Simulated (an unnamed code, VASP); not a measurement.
## One calculation of Cr3O2, two programs

```
Cr O
1.0
     2.88951    0.00000    0.00000
    -1.44475    2.50239    0.00000
     0.00000    0.00000    7.30592
Cr O
3 2
Direct
  0.00000 0.00000 0.00000
  0.33333 0.66667 0.59938
  0.66667 0.33333 0.40062
  0.33333 0.66667 0.14954
  0.66667 0.33333 0.85046
```

Alike in both runs: functional PBE; k mesh 6 × 6 × 4; occupations gaussian, width 0.1 eV; collinear spin.

The unnamed code relaxed the structure, and its values are those at the end. VASP's run is a single point on that final structure, the one shown.

|  | VASP | unnamed code |
| --- | --- | --- |
| version | VASP 6.6.1 | unnamed code |
| potentials or method | VASP PAW PBE potentials, release 64 (Cr_pv, O) | scalar-relativistic, plane waves, PAW |
| plane-wave cutoff (eV) | 520 | 420 |
| valence electrons in the cell | 48 | 54 |

VASP gave:

* gap on the k mesh at the Fermi level (eV): none
* pressure (GPa): -6.6
* rms of the force components (eV/Å): 0.399
* net moment per atom (μB): 0.07
* size of the moment on the site where the two differ most (μB): 0.31

Q: Estimate the unnamed code's values.

A: gap on the k mesh at the Fermi level (eV): none; pressure (GPa): 0.1; rms of the force components (eV/Å): 0.008; net moment per atom (μB): 0.60; size of the moment on the site where the two differ most (μB): 2.38.

The net moments are unlike, so the other rows may belong to different states. Site moments also hang on the region over which each program counts them. A gap of «none» marks a metal or a gap that the smearing closes. VASP's potentials hold 48 valence electrons a cell and the unnamed code's 54, so a difference there can come from the potentials and not from the codes. The unnamed code's warnings: seeded moment not kept.

The k mesh is coarse, so the values compare programs but aren't converged.

Run times:

- unnamed code: 233 s of wall time on 1 thread of an Arm Neoverse V1, started by `dft run input.yaml --threads 1 --pin off --max-ram 2560MiB --backend cpu --events-out ev --progress --plain --runs-dir out`.

Each time is that of a single run on a host shared with other jobs, which can slow it. The unnamed code's time covers its whole relaxation, of 32 steps. The unnamed code was a development build. These times show the scale of the cost.
